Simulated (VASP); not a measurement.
# Si4Ru (P4/mmm) in VASP: a series of runs, part 2 of 2

VASP 6.6.1. The steps go on from the part before.

### Step 4. Relaxation of cell and atoms, PBE

File INCAR:

```
ALGO = Normal
EDIFF = 1E-7
EDIFFG = -0.04
ENCUT = 600
GGA = PE
IBRION = 2
ISIF = 3
ISMEAR = 0
LASPH = True
LCHARG = False
LREAL = False
LWAVE = False
NELM = 60
NSW = 90
PREC = Accurate
SIGMA = 0.1
```

File KPOINTS:

```
k-points
0
Gamma
  4 4 4
```

File POSCAR:

```
Si4Ru
1.0
    4.1411919100      0.0000000000      0.0000000000
    0.0000000000      4.1411919100      0.0000000000
    0.0000000000      0.0000000000      5.1732055800
Si Ru
4 1
Direct
    0.5000000000      0.5000000000      0.8485699500
    0.5000000000      0.5000000000      0.1514300500
    0.0000000000      0.0000000000      0.3351664500
    0.0000000000      0.0000000000      0.6648335500
    0.5000000000      0.5000000000      0.5000000000
```

Run with:

```bash
$ cat potpaw_PBE.64/Si/POTCAR potpaw_PBE.64/Ru_pv/POTCAR > POTCAR
$ mpirun -np 1 vasp_std > vasp.out
```

It took 13 min on 1 thread of AMD EPYC 9R45 (Zen 5), shared host; peak memory 0.22 GiB.

It converged, with:

| Property | Result |
| --- | --- |
| Free energy | -27.5062 eV |
| Relaxed volume | 16.40 Å³/atom |
| Relaxed cell | a = 2.928 Å, b = 2.928 Å, c = 9.565 Å, α = 90.00°, β = 90.00°, γ = 90.00° |
| Space group after relaxing (to 0.1 Å) | P4/mmm (No. 123) |
| Energy gained by relaxing | 3766.0 meV/atom |
| Ionic steps | 36 |
| Pressure after relaxing | -0.1 GPa |
| Largest force after relaxing | 0.032 eV/Å |
| Band gap on the k mesh | zero (bands 15 and 16 overlap by 3.00 eV) |

Forces on the atoms (eV/Å):
```
Si   0.000  0.000 -0.032
Si   0.000  0.000  0.032
Si   0.000  0.000  0.005
Si   0.000  0.000 -0.005
Ru   0.000  0.000  0.000
```

Step by step:
```tsv
step	energy change (eV)	largest force (eV/Å)	pressure (GPa)	volume (Å³)
1	0.0000	20.1998	76.61	88.72
2	-5.2398	2.3241	-24.38	178.40
3	-8.0388	17.5426	13.31	129.24
4	-9.4671	11.9714	2.40	147.84
5	-8.7363	9.0945	-5.52	161.13
6	-8.9534	9.5771	-4.05	159.02
7	-8.7942	0.8548	-33.93	145.83
8	-11.3751	1.1869	-20.89	154.07
9	-15.9071	0.1889	-19.11	115.53
10	-17.2672	1.4272	-9.04	95.22
11	-17.2809	1.7280	-6.41	92.62
12	-18.0066	1.7366	-1.92	90.72
13	-18.0141	1.7205	-1.20	90.51
14	-18.1960	1.7196	-1.08	89.48
15	-18.6588	1.0015	0.19	86.40
16	-16.6742	12.2298	16.04	80.45
17	-18.6786	0.8597	0.76	85.94
18	-18.6529	1.2692	3.50	83.76
19	-18.7226	0.8865	1.68	85.08
20	-18.7799	0.3882	-3.07	85.75
21	-18.7988	0.0218	-1.44	85.52
22	-18.7988	0.0072	-1.38	85.51
23	-18.8058	0.0978	-0.31	84.40
24	-18.8066	0.1427	0.22	83.91
25	-18.8106	0.1859	0.00	83.61
26	-18.8228	0.2674	-0.54	82.71
27	-18.7977	0.1625	-0.74	80.87
28	-18.8254	0.2580	-0.65	82.33
29	-18.8272	0.2039	-0.43	82.05
30	-18.8280	0.1511	-0.20	81.80
31	-18.8280	0.1342	-0.13	81.72
32	-18.8288	0.1137	-0.02	81.74
33	-18.8296	0.0702	0.19	81.78
34	-18.8296	0.0629	0.24	81.78
35	-18.8299	0.0520	0.11	81.87
36	-18.8301	0.0321	-0.10	82.02
```

Final structure:
```cif
data_structure
_symmetry_space_group_name_H-M 'P 1'
_symmetry_Int_Tables_number 1
_cell_length_a 2.9284
_cell_length_b 2.9284
_cell_length_c 9.5647
_cell_angle_alpha 90.000
_cell_angle_beta 90.000
_cell_angle_gamma 90.000
_cell_volume 82.02
loop_
_atom_site_label
_atom_site_type_symbol
_atom_site_fract_x
_atom_site_fract_y
_atom_site_fract_z
_atom_site_occupancy
Si1 Si 0.50000 0.50000 0.73590 1
Si2 Si 0.50000 0.50000 0.26410 1
Si3 Si 0.00000 0.00000 0.11907 1
Si4 Si 0.00000 0.00000 0.88093 1
Ru1 Ru 0.50000 0.50000 0.50000 1
```

Levels at points of the mesh, in eV from the Fermi level:
| k point | band 13 | band 14 | band 15 | band 16 | band 17 | band 18 |
| --- | --- | --- | --- | --- | --- | --- |
| (0.00, 0.00, 0.00) | 1.07 | 1.40 | 1.40 | 2.35 | 2.35 | 2.85 |
| (0.50, 0.00, 0.00) | -0.28 | -0.12 | -0.01 | 0.79 | 1.74 | 3.74 |
| (0.50, 0.50, 0.00) | -2.41 | -1.79 | -1.79 | -1.09 | -0.14 | -0.14 |
| (0.00, 0.00, 0.50) | 0.44 | 1.07 | 1.66 | 1.66 | 2.02 | 2.02 |
| (0.50, 0.00, 0.50) | -0.99 | -0.12 | 0.00 | 2.16 | 2.29 | 3.84 |
| (0.50, 0.50, 0.50) | -2.26 | -2.26 | -2.03 | -1.35 | 0.74 | 1.23 |

Caveat: the k points lie up to 0.54 Å⁻¹ apart in the final cell, too coarse for converged energies and pressures of a metal; a cell axis changed by over 15 % at a fixed basis, so the end point is rough.

### Step 5. Single point, PBE

This run uses another cell than the first one, of 14.84 Å³/atom.

File INCAR:

```
PREC     = Accurate       # precision mode
ENCUT    = 520            # plane-wave cutoff, eV
EDIFF    = 1E-6           # SCF threshold, eV
ISMEAR   = 0              # smearing method
SIGMA    = 0.1            # smearing width, eV
LREAL    = False          # projectors in reciprocal space
LASPH    = True           # aspherical terms in the spheres
NELM     = 60             # most SCF steps
ALGO     = Normal         # electronic algorithm
ISIF     = 2              # what is computed and relaxed
LWAVE    = False          # write WAVECAR
LCHARG   = False          # write CHGCAR
GGA      = PE             # functional
NBANDS   = 23             # bands
```

File KPOINTS:

```
Automatic mesh
0
Gamma
  12 12 6
```

File POSCAR:

```
Si4Ru
1.0
    3.0140954748      0.0000000000      0.0000000000
    0.0000000000      3.0140954748      0.0000000000
    0.0000000000      0.0000000000      8.1654418024
Si Ru
4 1
Direct
    0.5000000000      0.5000000000      0.8459131373
    0.5000000000      0.5000000000      0.1540868627
    0.0000000000      0.0000000000      0.3219499219
    0.0000000000      0.0000000000      0.6780500781
    0.5000000000      0.5000000000      0.5000000000
```

Run with:

```bash
$ cat potpaw_PBE.64/Si/POTCAR potpaw_PBE.64/Ru_pv/POTCAR > POTCAR
$ mpirun -np 1 vasp_std > vasp.out
```

Run time: 85 s. Hardware: 1 thread of AMD EPYC 9R45 (Zen 5), shared host; peak memory 0.27 GiB.

The run converged. Its results:

| Quantity | Value |
| --- | --- |
| Free energy | -30.4229 eV |
| Pressure | 0.0 GPa |
| Largest force | 0.005 eV/Å |
| Band gap on the k mesh | zero (bands 15 and 16 overlap by 2.96 eV) |

Forces on the atoms (eV/Å):
```
Si   0.000  0.000 -0.003
Si   0.000  0.000  0.003
Si   0.000  0.000 -0.005
Si   0.000  0.000  0.005
Ru   0.000  0.000  0.000
```

Levels at points of the mesh, in eV from the Fermi level:
```csv
k point,band 11,band 12,band 13,band 14,band 15,band 16,band 17,band 18,band 19,band 20
"(0.00, 0.00, 0.00)",-2.66,-1.06,-1.04,0.58,0.58,2.53,2.53,3.75,3.97,4.08
"(0.50, 0.00, 0.00)",-3.92,-3.05,-1.88,-0.43,0.09,0.66,2.21,3.09,3.99,4.34
"(0.50, 0.50, 0.00)",-4.72,-3.37,-3.18,-1.87,-1.87,-1.06,-1.06,0.31,1.26,2.30
"(0.00, 0.00, 0.50)",-2.67,-1.04,-0.64,0.84,0.84,1.95,1.95,2.77,3.39,4.24
"(0.50, 0.00, 0.50)",-4.58,-3.05,-1.95,-1.88,0.64,0.89,3.56,4.26,4.43,4.50
"(0.50, 0.50, 0.50)",-5.03,-2.90,-2.79,-2.79,-1.65,-0.41,0.31,0.33,0.33,1.54
```

### Step 6. Single point, PBE, collinear spin, ferromagnetic start

This run uses another cell than the first one, of 14.82 Å³/atom.

File INCAR:

```
PREC     = Accurate       # precision mode
ENCUT    = 520            # plane-wave cutoff, eV
EDIFF    = 1E-7           # SCF threshold, eV
ISMEAR   = 0              # smearing method
SIGMA    = 0.1            # smearing width, eV
LREAL    = F              # projectors in reciprocal space
LASPH    = T              # aspherical terms in the spheres
NELM     = 150            # most SCF steps
ALGO     = Normal         # electronic algorithm
ISIF     = 2              # what is computed and relaxed
LWAVE    = F              # write WAVECAR
LCHARG   = F              # write CHGCAR
ISPIN    = 2              # spin polarisation
MAGMOM   = 0 0 0 0 1      # initial moments
LORBIT   = 11             # projections on sites
LMAXMIX  = 4              # l up to which the mixer works
GGA      = PE             # functional
NBANDS   = 27             # bands
```

File KPOINTS:

```
regular mesh
0
Gamma
  6 6 2
```

File POSCAR:

```
Si4Ru
1.0
    3.0071955711      0.0000000000      0.0000000000
    0.0000000000      3.0071955711      0.0000000000
    0.0000000000      0.0000000000      8.1919992716
Si Ru
4 1
Direct
    0.5000000000      0.5000000000      0.8482284175
    0.5000000000      0.5000000000      0.1517715825
    0.0000000000      0.0000000000      0.3214988750
    0.0000000000      0.0000000000      0.6785011250
    0.5000000000      0.5000000000      0.5000000000
```

Potentials or basis: VASP PAW PBE potentials, release 64 (Si, Ru_pv).

Run with:

```bash
$ cat potpaw_PBE.64/Si/POTCAR potpaw_PBE.64/Ru_pv/POTCAR > POTCAR
$ mpirun -np 1 vasp_std > vasp.out
```

Run time: 46 s. Hardware: 1 thread of AMD EPYC 9R45 (Zen 5), shared host; peak memory 0.21 GiB.

It converged, with:

* Free energy: -30.3535 eV
* Pressure: 0.0 GPa
* Largest force: 0.016 eV/Å
* Band gap on the k mesh: zero (filled and empty bands overlap)
* Net moment: 0.00 μB per cell
* Valence electrons inside the program's atomic spheres: Si 1.58, 1.57 (each value once); Ru 12.77

Forces in eV/Å, atoms in the order of the input:
```
Si   0.000  0.000 -0.016
Si   0.000  0.000  0.016
Si   0.000  0.000  0.005
Si   0.000  0.000 -0.005
Ru   0.000  0.000  0.000
```

Stress tensor (GPa, compression positive):
```
-0.09  0.00  0.00
 0.00 -0.09  0.00
 0.00  0.00  0.19
```

Levels at points of the mesh, in eV from the Fermi level:
Spin up:
```
           k point  band 12  band 13  band 14  band 15  band 16  band 17  band 18  band 19
(0.00, 0.00, 0.00)    -1.10    -0.99     0.65     0.65     2.58     2.58     3.79     3.94
(0.50, 0.00, 0.00)    -3.01    -1.81    -0.46     0.10     0.56     2.17     3.07     4.05
(0.50, 0.50, 0.00)    -3.36    -3.20    -1.89    -1.89    -1.12    -1.12     0.35     1.26
(0.00, 0.00, 0.50)    -0.99    -0.79     0.92     0.92     1.97     1.97     2.75     3.42
(0.50, 0.00, 0.50)    -3.01    -1.93    -1.82     0.56     0.94     3.42     4.32     4.36
(0.50, 0.50, 0.50)    -2.92    -2.84    -2.84    -1.67    -0.38     0.31     0.31     0.35
```
Spin down:
| k point | band 12 | band 13 | band 14 | band 15 | band 16 | band 17 | band 18 | band 19 |
| --- | --- | --- | --- | --- | --- | --- | --- | --- |
| (0.00, 0.00, 0.00) | -1.10 | -0.99 | 0.65 | 0.65 | 2.58 | 2.58 | 3.79 | 3.94 |
| (0.50, 0.00, 0.00) | -3.01 | -1.81 | -0.46 | 0.10 | 0.56 | 2.17 | 3.07 | 4.05 |
| (0.50, 0.50, 0.00) | -3.36 | -3.19 | -1.89 | -1.89 | -1.12 | -1.12 | 0.35 | 1.26 |
| (0.00, 0.00, 0.50) | -0.99 | -0.79 | 0.92 | 0.92 | 1.97 | 1.97 | 2.75 | 3.42 |
| (0.50, 0.00, 0.50) | -3.01 | -1.93 | -1.82 | 0.56 | 0.94 | 3.42 | 4.32 | 4.36 |
| (0.50, 0.50, 0.50) | -2.92 | -2.84 | -2.84 | -1.67 | -0.38 | 0.31 | 0.31 | 0.35 |

Caveat: the k points lie up to 0.38 Å⁻¹ apart, too coarse for converged energies and pressures of a metal.

### Step 7. Summary

| task | spin | cell | k mesh | cutoff (eV) | gap on the mesh (eV) | pressure (GPa) | relaxed volume (Å³/atom) | largest force (eV/Å) |
| --- | --- | --- | --- | --- | --- | --- | --- | --- |
| single point | off | a = 4.141, b = 4.141, c = 5.173 Å, 5 atoms, atomic positions A | 4 × 4 × 4 | 520 | none | 76.6 | - | 20.20 |
| relaxation of cell and atoms | off | relaxed from a = 2.998, b = 2.998, c = 8.201 Å, 5 atoms, atomic positions B | 6 × 6 × 2 | 600 | none | 0.2 | 14.80 | 0.02 |
| relaxation of cell and atoms | off | relaxed from a = 4.141, b = 4.141, c = 5.173 Å, 5 atoms, atomic positions A | 4 × 4 × 4 | 600 | none | -0.1 | 16.40 | 0.03 |
| single point | off | a = 3.014, b = 3.014, c = 8.165 Å, 5 atoms, atomic positions C | 12 × 12 × 6 | 520 | none | 0.0 | - | - |
| single point | collinear, ferromagnetic start | a = 3.007, b = 3.007, c = 8.192 Å, 5 atoms, atomic positions D | 6 × 6 × 2 | 520 | none | 0.0 | - | 0.02 |

Alike in all rows: level PBE; potentials or basis VASP PAW PBE potentials, release 64 (Si, Ru_pv); smearing gaussian 0.1 eV.

Caveats: some runs use coarse meshes; forces of over 1 eV/Å act on the atoms, so gaps and moduli don't describe the material at rest (at least some runs); a cell axis changed by over 15 % at a fixed basis, so the end point is rough (at least some runs).

Total energies depend on the potentials used, so only differences within one code and one set of settings carry meaning.
